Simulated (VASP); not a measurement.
Wanted: the native input for a VASP 6.6.1 run.

* Task: single point
* Functional: PBEsol
* Potentials or basis: VASP PAW PBE potentials, release 64 (Cu, O)
* Cutoff: 520 eV
* k mesh: 1 × 1 × 1
* Occupations: gaussian, width 0.1 eV
* Spin: no spin polarisation
* Dipole correction: no
* Further INCAR settings: ALGO = Normal; EDIFF = 1e-06; NBANDS = 25

The structure of CuO lies in POSCAR:

```
CuO
1.0
    2.3446500000     -1.7134000000      0.0000000000
    2.3446500000      1.7134000000      0.0000000000
   -0.8605500000      0.0000000000      5.0594400000
Cu O
2 2
Direct
    0.0032000000      0.4968000000      0.0000000000
    0.4968000000      0.0032000000      0.5000000000
    0.5714000000      0.4056000000      0.2537000000
    0.4056000000      0.5714000000      0.7537000000
```

The input as run:

INCAR

```
PREC = Accurate ; ENCUT = 520
EDIFF = 1E-6 ; ISMEAR = 0
SIGMA = 0.1 ; LREAL = False
LASPH = True ; NELM = 80
ALGO = Normal ; ISIF = 2
LWAVE = False ; LCHARG = False
GGA = PS ; NBANDS = 25
```

KPOINTS

```
regular mesh
0
Gamma
  1 1 1
```

Potentials or basis: VASP PAW PBE potentials, release 64 (Cu, O).

Run with:

```console
$ cat potpaw_PBE.64/Cu/POTCAR potpaw_PBE.64/O/POTCAR > POTCAR
$ mpirun -np 1 vasp_gam > vasp.out
```

It gave:

```yaml
Pressure: -2.8 GPa
Largest_force: 1.681 eV/Å
```

Caveat: the k points lie up to 2.28 Å⁻¹ apart, too coarse for converged energies, forces and pressures; the PAW data sets were made with another functional, which shifts forces and pressure a little.

It took 4.7 s on 1 thread of Intel(R) Xeon(R) Platinum 8488C (Sapphire Rapids), on a shared host, peak memory 0.15 GiB.
